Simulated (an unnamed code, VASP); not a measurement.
CdS in VASP and in the unnamed code

```xyz
2
Lattice="0.0000 2.7532 2.7532 2.7532 0.0000 2.7532 2.7532 2.7532 0.0000" Properties=species:S:1:pos:R:3 pbc="T T T"
Cd    0.0000    0.0000    0.0000
S     2.7532    2.7532    2.7532
```

Alike in both runs: functional r2SCANh; k mesh 5 × 5 × 5; no spin polarisation.

```csv
,VASP,unnamed code
version,VASP 6.6.1,unnamed code
potentials or method,"VASP PAW PBE potentials, release 64 (Cd_sv_GW, S)",SPMS NC
plane-wave cutoff (eV),520,653
occupations,"gaussian, width 0.01 eV",fixed
valence electrons in the cell,26,26
task,single point,projected density of states
```

|  | VASP | unnamed code | unnamed code less VASP |
| --- | --- | --- | --- |
| gap on the k mesh at the Fermi level (eV) | 1.84 | 1.65 | -0.197 |
| least direct gap on the mesh (eV) | 2.76 | 2.53 | -0.229 |

VASP's potentials were made for PBE, not for r2SCANh.

Noted on the unnamed code's run: the meta-GGA runs on potentials made for a GGA; odd divisions of the mesh miss points on the zone boundary, where band edges often lie, so the gap on the mesh can be too wide.

How long it took:

- unnamed code: 19 s of wall time on 1 thread of an Arm Neoverse V1, started by `dft run input.yaml --threads 1 --pin off --max-ram 2560MiB --backend cpu --events-out ev --progress --plain --runs-dir out`.

Each run was timed once on a host shared with other jobs, which can slow it. A run may also have computed things that aren't shown. The unnamed code was a development build. These times show the scale of the cost.
